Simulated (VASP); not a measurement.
# TaTeSe in VASP: further runs

The runs below take TaTeSe through single point, with PBE+D3(BJ).

Everything below comes from runs of VASP 6.6.1. Logs are shortened: lines on timing, memory, paths and dates and some standing lists are left out, and cuts for length are marked.

### 1 The cell of the first run

The cell holds a slab with vacuum, 3 atoms: a = 3.407 Å, b = 3.407 Å, c = 32.000 Å, α = 90.00°, β = 90.00°, γ = 120.00°.

### 2 Single point, PBE+D3(BJ)

Contents of INCAR:

```
ALGO     = Normal         # electronic algorithm
DIPOL    = 0.5 0.5 0.500
EDIFF    = 1E-6           # SCF threshold, eV
ENCUT    = 400            # plane-wave cutoff, eV
GGA      = PE             # functional
GGA_COMPAT= False        
IDIPOL   = 3            
ISIF     = 2              # what is computed and relaxed
ISMEAR   = 0              # smearing method
IVDW     = 12             # dispersion correction
LASPH    = True           # aspherical terms in the spheres
LCHARG   = False          # write CHGCAR
LDIPOL   = True         
LREAL    = False          # projectors in reciprocal space
LWAVE    = False          # write WAVECAR
NBANDS   = 18             # bands
NELM     = 120            # most SCF steps
NELMDL   = -8           
PREC     = Accurate       # precision mode
SIGMA    = 0.1            # smearing width, eV
```

Contents of KPOINTS:

```
k-points
0
Gamma
  15 15 1
```

Contents of POSCAR:

```
TaTeSe
1.0
    3.4070000000      0.0000000000      0.0000000000
   -1.7035000000      2.9505485507      0.0000000000
    0.0000000000      0.0000000000     32.0000000000
Ta Se Te
1 1 1
Direct
    0.0000000000      0.0000000000      0.5030812071
    0.3333333333      0.6666666667      0.5521685840
    0.6666666667      0.3333333333      0.4446685840
```

Potentials or basis: VASP PAW PBE potentials, release 64 (Ta_pv, Se, Te).

Run with:

```console
> cat potpaw_PBE.64/Ta_pv/POTCAR potpaw_PBE.64/Se/POTCAR potpaw_PBE.64/Te/POTCAR > POTCAR
> mpirun -np 1 vasp_std > vasp.out
```

OUTCAR:

```text
EDIFF = 1E-6
   ENCUT = 400
   GGA = PE
   ISIF = 2
   ISMEAR = 0
   IVDW = 12
   LASPH = True
   LREAL = False
   NELM = 120
   NELMDL = -8
   PREC = Accurate
 IVDW          = 12

 ion  position               nearest neighbor table
   1  0.000  0.000  0.503-   2 2.52   2 2.52   2 2.52   3 2.71   3 2.71   3 2.71
   2  0.333  0.667  0.552-   1 2.52   1 2.52   1 2.52
   3  0.667  0.333  0.445-   1 2.71   1 2.71   1 2.71

  LATTYP: Found a hexagonal cell.
 ALAT       =     3.4070000000
 C/A-ratio  =     9.3924273554

  Lattice vectors:

 A1 = (   3.4070000000,   0.0000000000,   0.0000000000)
 A2 = (  -1.7035000000,   2.9505485507,   0.0000000000)
 A3 = (   0.0000000000,   0.0000000000,  32.0000000000)

Analysis of symmetry for initial positions (statically):
=====================================================================
 Subroutine PRICEL returns:
 Original cell was already a primitive cell.

 Routine SETGRP: Setting up the symmetry group for a
 hexagonal supercell.

 Subroutine GETGRP returns: Found  6 space group operations
 (whereof  6 operations were pure point group operations)
 out of a pool of 24 trial point group operations.

The static configuration has the point symmetry C_3v.

Analysis of symmetry for dynamics (positions and initial velocities):
=====================================================================
 Subroutine PRICEL returns:
 Original cell was already a primitive cell.

 Routine SETGRP: Setting up the symmetry group for a
 hexagonal supercell.

 Subroutine GETGRP returns: Found  6 space group operations
 (whereof  6 operations were pure point group operations)
 out of a pool of 24 trial point group operations.

The dynamic configuration has the point symmetry C_3v.

 Subroutine INISYM returns: Found  6 space group operations
 (whereof  6 operations are pure point group operations),
 and found     1 'primitive' translations

----------------------------------------------------------------------------------------

                                     Primitive cell

  volume of cell :     321.6806

  direct lattice vectors                    reciprocal lattice vectors
     3.407000000  0.000000000  0.000000000     0.293513355  0.169460014  0.000000000
    -1.703500000  2.950548551  0.000000000     0.000000000  0.338920029  0.000000000
     0.000000000  0.000000000 32.000000000     0.000000000  0.000000000  0.031250000

  length of vectors
     3.407000000  3.407000000 32.000000000     0.338920029  0.338920029  0.031250000

  position of ions in fractional coordinates (direct lattice)
     0.000000000  0.000000000  0.503081207
     0.333333333  0.666666667  0.552168584
     0.666666667  0.333333333  0.444668584

  ion indices of the primitive-cell ions
   primitive index   ion index
                 1           1
                 2           2
                 3           3

----------------------------------------------------------------------------------------

 KPOINTS: k-points

Automatic generation of k-mesh.
 Grid dimensions read from file:
 generate k-points for:   15   15    1

 Generating k-lattice:

  Cartesian coordinates                     Fractional coordinates (reciprocal lattice)
     0.019567557  0.011297334  0.000000000     0.066666667  0.000000000  0.000000000
     0.000000000  0.022594669  0.000000000     0.000000000  0.066666667  0.000000000
     0.000000000  0.000000000  0.031250000     0.000000000  0.000000000  1.000000000

  Length of vectors
     0.022594669  0.022594669  0.031250000

  Shift w.r.t. Gamma in fractional coordinates (k-lattice)
     0.000000000  0.000000000  0.000000000

 Subroutine IBZKPT returns following result:
 ===========================================

 Found     27 irreducible k-points:

 Following reciprocal coordinates:
            Coordinates               Weight
  0.000000  0.000000  0.000000      1.000000
  0.066667 -0.000000  0.000000      6.000000
  0.133333  0.000000  0.000000      6.000000
  0.200000  0.000000  0.000000      6.000000
  0.266667  0.000000  0.000000      6.000000
  0.333333  0.000000  0.000000      6.000000
[... 16 lines left out ...]
  0.333333  0.200000  0.000000     12.000000
  0.400000  0.200000  0.000000      6.000000
 [... further k-points ...]
   k-points           NKPTS =     27   k-points in BZ     NKDIM =     27   number of bands    NBANDS=     18
   number of dos      NEDOS =    301   number of ions     NIONS =      3
   total plane-waves  NPLWV = 120960
   dimension x,y,z NGX =    24 NGY =   24 NGZ =  210
   dimension x,y,z NGXF=    48 NGYF=   48 NGZF=  420
   ions per type =               1   1   1
   NGX,Y,Z   is equivalent  to a cutoff of  11.71, 11.71, 10.91 a.u.
   NGXF,Y,Z  is equivalent  to a cutoff of  23.42, 23.42, 21.82 a.u.
 SYSTEM =  unknown system
   PREC   = accura    normal or accurate (medium, high low for compatibility)
   ISTART =      0    job   : 0-new  1-cont  2-samecut
   ICHARG =      2    charge: 1-file 2-atom 10-const
   ISPIN  =      1    spin polarized calculation?
   LNONCOLLINEAR =      F non collinear calculations
   LSORBIT =      F    spin-orbit coupling
   LASPH  =      T    aspherical Exc in radial PAW
   ENCUT  =  400.0 eV  29.40 Ry    5.42 a.u.   5.56  5.56 52.18*2*pi/ulx,y,z
   NELM   =    120;   NELMIN=  2; NELMDL= -8     # of ELM steps
   EDIFF  = 0.1E-05   stopping-criterion for ELM
   LREAL  =      F    real-space projection
   EDIFFG = 0.1E-04   stopping-criterion for IOM
   NSW    =      0    number of steps for IOM
   IBRION =     -1    ionic relax: 0-MD 1-quasi-New 2-CG
   NFREE  =      0    steps in history (QN), initial steepest desc. (CG)
   ISIF   =      2    stress and relaxation
   ISYM   =      2    0-nonsym 1-usesym 2-fastsym
   POTIM  = 0.5000    time-step for ionic-motion
   TEBEG  =    0.0;   TEEND  =   0.0 temperature during run
   PSTRESS=    0.0 pullay stress
   NELECT =      23.0000    total number of electrons
   NUPDOWN=      -1.0000    fix difference up-down
   EMIN   =  10.00;   EMAX   =-10.00  energy-range for DOS
   EFERMI =   0.00;   METHOD = LEGACY
   ISMEAR =     0;   SIGMA  =   0.10  broadening in eV -4-tet -1-fermi 0-gaus
   EFERMI_NEDOS =   21; number of points for ismear=-14 and -15
   IALGO  =     38    algorithm
   IMIX   =      4    mixing-type and parameters
     AMIX     =   0.40;   BMIX     =  1.00
     AMIX_MAG =   1.60;   BMIX_MAG =  1.00
  volume/ion in A,a.u.               =     107.23       723.60
  Fermi-wavevector in a.u.,A,eV,Ry     =   0.679479  1.284028  6.281691  0.461691
  Thomas-Fermi vector in A             =   1.757688
   LORBIT       =      0    0 simple, 1 ext, 2 COOP (PROOUT), +10 PAW based schemes
   GGA     = PE    functional components
   LHFCALC =     F    Hartree Fock is set to
   AEXX    =    0.0000 exact exchange contribution
   IVDW    =    12    specifies the selected vdW correction
   LEPSILON=     F    determine dielectric tensor
   LRPA    =     F    only Hartree local field effects (RPA)
 non-spin polarized calculation
 Gauss-broadening in eV      SIGMA  =   0.10
  energy-cutoff  :      400.00
  volume of cell :      321.68
 maximum number of plane-waves:      5937
 NGX is ok and might be reduce to    24
   NGX = 11   NGY = 11   NGZ =105

 number of electron      23.0000002 magnetization

 dipolmoment           0.000000      0.000000      0.028191 electrons x Angstroem

 Free energy of the ion-electron system (eV)
  ---------------------------------------------------
  ext. energy  EPLUGINS =         0.00000000
  ---------------------------------------------------
  free energy    TOTEN  =       -19.71620193 eV

  energy without entropy =      -19.69939362  energy(sigma->0) =      -19.70779777

 E-fermi :  -2.0887     XC(G=0):  -2.5863

 val. band max:       -2.1647212166   @ k =   0.4000   0.1333   0.0000
 cond. band min:      -2.0774544746   @ k =   0.1333   0.0667   0.0000
 fundamental gap:      0.0872667420
 Fermi energy:        -2.0887449405

 k-point     1 :       0.0000    0.0000    0.0000
  band No.  band energies     occupation
      1     -36.9435      2.00000
      2     -36.9034      2.00000
      3     -36.9034      2.00000
      4     -16.7238      2.00000
      5     -15.1087      2.00000
      6      -8.3861      2.00000
[... 10 lines left out ...]
     17       2.2104      0.00000
     18       2.6834      0.00000

 k-point     2 :       0.0667   -0.0000    0.0000
  band No.  band energies     occupation
      1     -36.9412      2.00000
      2     -36.9142      2.00000
      3     -36.9059      2.00000
      4     -16.6622      2.00000
      5     -15.0664      2.00000
      6      -8.2996      2.00000
[... 10 lines left out ...]
     17       2.3261      0.00000
     18       2.4460      0.00000

 k-point     3 :       0.1333    0.0000    0.0000
  band No.  band energies     occupation
      1     -36.9456      2.00000
      2     -36.9339      2.00000
      3     -36.9129      2.00000
      4     -16.4859      2.00000
      5     -14.9383      2.00000
      6      -8.0483      2.00000
[... 10 lines left out ...]
     17       2.3343      0.00000
     18       2.5304      0.00000

 k-point     4 :       0.2000    0.0000    0.0000
  band No.  band energies     occupation
      1     -36.9901      2.00000
      2     -36.9245      2.00000
      3     -36.9232      2.00000
      4     -16.2219      2.00000
      5     -14.7207      2.00000
      6      -7.6681      2.00000
[... 10 lines left out ...]
     17       2.2794      0.00000
     18       2.9056      0.00000

 k-point     5 :       0.2667    0.0000    0.0000
  band No.  band energies     occupation
      1     -37.0411      2.00000
      2     -36.9350      2.00000
      3     -36.9133      2.00000
      4     -15.9164      2.00000
      5     -14.4086      2.00000
      6      -7.3316      2.00000
[... 10 lines left out ...]
     17       2.7449      0.00000
     18       3.4049      0.00000

 k-point     6 :       0.3333    0.0000    0.0000
  band No.  band energies     occupation
      1     -37.0893      2.00000
      2     -36.9463      2.00000
      3     -36.9026      2.00000
      4     -15.6285      2.00000
      5     -14.0090      2.00000
      6      -7.5885      2.00000
[... 307 lines left out ...]
 k-point    21 :       0.2000    0.2000    0.0000
  band No.  band energies     occupation
      1     -37.0784      2.00000
      2     -36.9721      2.00000
      3     -36.8999      2.00000
      4     -15.5524      2.00000
      5     -13.9251      2.00000
      6      -7.1791      2.00000
[... 10 lines left out ...]
     17       3.6201      0.00000
     18       4.1168      0.00000

 k-point    22 :       0.2667    0.2000    0.0000
  band No.  band energies     occupation
      1     -37.1011      2.00000
      2     -36.9932      2.00000
      3     -36.8921      2.00000
      4     -15.3408      2.00000
      5     -13.5327      2.00000
      6      -7.6423      2.00000
[... 10 lines left out ...]
     17       3.8059      0.00000
     18       4.2421      0.00000

 k-point    23 :       0.3333    0.2000    0.0000
  band No.  band energies     occupation
      1     -37.1152      2.00000
      2     -37.0086      2.00000
      3     -36.8867      2.00000
      4     -15.1990      2.00000
      5     -13.1938      2.00000
      6      -8.1511      2.00000
[... 10 lines left out ...]
     17       3.6568      0.00000
     18       4.3693      0.00000

 k-point    24 :       0.4000    0.2000    0.0000
  band No.  band energies     occupation
      1     -37.1200      2.00000
      2     -37.0143      2.00000
      3     -36.8849      2.00000
      4     -15.1492      2.00000
      5     -13.0531      2.00000
      6      -8.3570      2.00000
[... 10 lines left out ...]
     17       3.7481      0.00000
     18       4.2038      0.00000

 [... further k-points ...]

------------------------ aborting loop because EDIFF is reached ----------------------------------------

 vacuum level on the upper side and lower side of the slab       (xc-potential included)         0.242        -0.256

 Edisp (eV)   -1.11896

 E8    (eV) :    -0.5527

  FORCE on cell =-STRESS in cart. coord.  units (eV):
  Direction    XX          YY          ZZ          XY          YZ          ZX
  --------------------------------------------------------------------------------------
  -------------------------------------------------------------------------------------
  Total       4.82963     4.82963     5.01514    -0.00000     0.00000    -0.00000
  in kB      24.05469    24.05469    24.97863    -0.00000     0.00000    -0.00000
  external pressure =       24.36 kB  Pullay stress =        0.00 kB

 VOLUME and BASIS-vectors are now :
 -----------------------------------------------------------------------------
  energy-cutoff  :      400.00
  volume of cell :      321.68
      direct lattice vectors                 reciprocal lattice vectors
     3.407000000  0.000000000  0.000000000     0.293513355  0.169460014  0.000000000
    -1.703500000  2.950548551  0.000000000     0.000000000  0.338920029  0.000000000
     0.000000000  0.000000000 32.000000000     0.000000000  0.000000000  0.031250000

 POSITION                                       TOTAL-FORCE (eV/Angst)
 -----------------------------------------------------------------------------------
      0.00000      0.00000     16.09860         0.000000      0.000000     -0.154041
     -0.00000      1.96703     17.66939        -0.000000      0.000000      1.548292
      1.70350      0.98352     14.22939        -0.000000      0.000000     -1.394251
 -----------------------------------------------------------------------------------
    total drift:                                0.000000      0.000000     -0.000170

  FREE ENERGIE OF THE ION-ELECTRON SYSTEM (eV)
  ---------------------------------------------------
  free  energy   TOTEN  =       -20.8351620871 eV

  energy  without entropy=      -20.8183537796  energy(sigma->0) =      -20.82675793

 vacuum level on the upper side and lower side of the slab         2.570         2.063
```

Run time: 3.6 min. Hardware: 1 thread of Intel Xeon (Emerald Rapids), shared host; peak memory 0.43 GiB.

What came out:

```yaml
Free_energy: -20.8352 eV
Largest_force: 1.548 eV/Å
Band_gap_on_the_k_mesh: zero (an odd number of electrons rules out a gap without spin polarisation)
Dispersion_energy_per_atom: -0.373 eV
```

Forces in eV/Å, atoms in the order of the input:
```
Ta   0.000  0.000 -0.154
Se   0.000  0.000  1.548
Te   0.000  0.000 -1.394
```

Caveat: spin-orbit coupling is left out, which moves the levels of the heavy elements; an odd number of electrons without spin polarisation forces a metal; a magnetic or distorted state may lie lower.

[end of part 1 of 2]

The gap in the log of VASP goes by the Fermi energy; the results here count the filled bands.